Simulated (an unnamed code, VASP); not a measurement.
# Si: VASP beside the unnamed code

```
Si
1.0
     3.82120    0.00000    0.00000
    -1.91060    3.30925    0.00000
     0.00000    0.00000    6.28098
Si
4
Direct
  0.33333 0.66667 0.99948
  0.66667 0.33333 0.49948
  0.33333 0.66667 0.37452
  0.66667 0.33333 0.87452
```

Change from the starting cell: strained cell.

Alike in both runs: task relaxation of the atoms; functional LDA; k mesh 9 × 9 × 6; occupations gaussian, width 0.02 eV; no spin polarisation.

|  | VASP | unnamed code |
| --- | --- | --- |
| version | VASP 6.6.1 | unnamed code |
| potentials or method | VASP PAW LDA potentials, release 64 (Si), cutoff 520 eV | scalar-relativistic, plane waves, PAW |
| valence electrons in the cell | 16 | 16 |

```tsv
	VASP	unnamed code	unnamed code less VASP
gap on the k mesh at the Fermi level, each at its own relaxed structure (eV)	0.31	0.31	+0.004
```

LDA's correlation is that of Perdew and Zunger in VASP and of Perdew and Wang (1992) in the unnamed code. The unnamed code's warnings: stress scf threshold loose.

How long it took:

|  | VASP | unnamed code |
| --- | --- | --- |
| wall time | not given | 1.8 s |
| run on | 1 core | 4 threads |
| processor | Intel Xeon 6975P-C (Granite Rapids) | Intel Xeon Platinum 8488C (Sapphire Rapids) |
| launch command | `mpirun -np 1 vasp_std > vasp.out` | `dft run input.yaml --threads 4 --pin off --max-ram 10240MiB --backend cpu --events-out ev --progress --plain --runs-dir out` |

Each time is that of a single run on a shared host, so it is rough. The unnamed code's time covers its whole relaxation, of 3 steps. The unnamed code was a development build.
